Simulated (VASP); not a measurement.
A run of VASP 6.6.1:

Contents of INCAR:

```
SYSTEM = HgTe
PREC = Accurate
ENCUT = 520
EDIFF = 1E-7
ISMEAR = -1
SIGMA = 0.15
LREAL = .False.
LASPH = .True.
NELM = 60
ALGO = Fast
ISIF = 2
LWAVE = .False.
LCHARG = .False.
GGA = PE
NBANDS = 16
```

Contents of KPOINTS:

```
regular mesh
0
Gamma
  12 12 12
  0 0 0
```

Contents of POSCAR:

```
HgTe
1.0
    0.0000000000      3.3041388192      3.3041388192
    3.3041388192      0.0000000000      3.3041388192
    3.3041388192      3.3041388192      0.0000000000
Hg Te
1 1
Direct
    0.0000000000      0.0000000000      0.0000000000
    0.7500000000      0.7500000000      0.7500000000
```

Potentials or basis: VASP PAW PBE potentials, release 64 (Hg, Te).

Command:

```bash
$ cat potpaw_PBE.64/Hg/POTCAR potpaw_PBE.64/Te/POTCAR > POTCAR
$ mpirun -np 1 vasp_std > vasp.out
```

Hardware: 1 thread of Oxide Virtual Turin-like Processor, with other jobs on the host.

**Question.** How long does it take, and how much memory?

**Answer.** Run time: 3.1 min on 1 thread of Oxide Virtual Turin-like Processor, on a shared host, peak memory 0.23 GiB. Counts: scf iterations 15, k points 72.
